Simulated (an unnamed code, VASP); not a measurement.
**VSiSeS in VASP and in the unnamed code**

The input INCAR:

```
SYSTEM = VSiSeS
PREC = Accurate
ENCUT = 400
EDIFF = 1E-6
ISMEAR = 0
SIGMA = 0.1
LREAL = .False.
LASPH = .True.
NELM = 200
ALGO = Normal
ISIF = 2
LWAVE = .False.
LCHARG = .False.
ISPIN = 2
MAGMOM = 0.51 0 0 2
LORBIT = 11
LMAXMIX = 4
LDIPOL = .True.
IDIPOL = 3
DIPOL = 0.5 0.5 0.323
GGA = PE
IVDW = 12
NBANDS = 26
GGA_COMPAT = .False.
NELMDL = -8
```

The input KPOINTS:

```
Automatic mesh
0
Gamma
  9 9 1
  0 0 0
```

Contents of POSCAR:

```
VSiSeS
1.0
    3.2205658309      0.0000000000      0.0000000000
   -1.6102829154      2.7890918241      0.0000000000
    0.0000000000      0.0000000000     20.3573880199
V S Se Si
1 1 1 1
Direct
    0.0000000000      0.0000000000      0.2773695587
    0.3333333333      0.6666666667      0.3466745347
    0.6666666667      0.3333333333      0.1964888617
    0.3333333333      0.8333333333      0.4694800733
```

Input for the unnamed code:

```yaml
crystal:
  lattice:
    - [3.2205658309, 0.0, 0.0]
    - [-1.6102829154, 2.7890918241, 0.0]
    - [0.0, 0.0, 20.3573880199]
  atoms:
    - { symbol: V, position: [0.0, 0.0, 0.2773695587], spin: 0.51 }
    - { symbol: S, position: [0.3333333333, 0.6666666667, 0.3466745347] }
    - { symbol: Se, position: [0.6666666667, 0.3333333333, 0.1964888617] }
    - { symbol: Si, position: [0.3333333333, 0.8333333333, 0.4694800733], spin: 2.0 }
basis:
  ecutwfc: 420
kpoints:
  mp_grid: { grid: [9, 9, 1] }
hamiltonian:
  xc: pbe
  dispersion: d3bj
scf:
  occupations: { method: gaussian, width: 0.1 }
output:
  forces: true
  eigenvalues: true
  populations: true
magnetization:
  spin_polarized: true
efield:
  axis: 3
  dipole_correction: true
  ramp_width: 0.04
```

Alike in both runs: task single point; functional PBE; dispersion D3(BJ); k mesh 9 × 9 × 1; occupations gaussian, width 0.1 eV; collinear spin.

```csv
,VASP,unnamed code
version,VASP 6.6.1,unnamed code
potentials or method,"VASP PAW PBE potentials, release 64 (V_sv, S, Se, Si), cutoff 400 eV","scalar-relativistic, plane waves, PAW"
valence electrons in the cell,29,39
```

```tsv
	VASP	unnamed code	unnamed code less VASP
gap on the k mesh at the Fermi level (eV)	none	none	-
rms of the force components (eV/Å)	0.329	0.325	-0.0034
net moment per atom (μB)	0.00	0.00	0.000
```

Atom by atom the forces differ by 0.010 eV/Å (rms over components). A gap of «none» marks a metal or a gap that the smearing closes. VASP's potentials hold 29 valence electrons a cell and the unnamed code's 39, so a difference there can come from the potentials and not from the codes. The unnamed code's warnings: seeded moment not kept.

How long it took:

|  | VASP | unnamed code |
| --- | --- | --- |
| wall time | not given | 54 s |
| run on | 1 core | 1 thread |
| processor | Intel Xeon 6975P-C (Granite Rapids) | Intel Xeon Platinum 8488C (Sapphire Rapids) |
| launch command | `mpirun -np 1 vasp_std > vasp.out` | `dft run input.yaml --threads 1 --pin off --max-ram 3072MiB --backend cpu --events-out ev --progress --plain --runs-dir out` |

Each time is that of a single run on a host shared with other jobs, which can slow it. A run may also have computed things that aren't shown. The unnamed code was a development build.
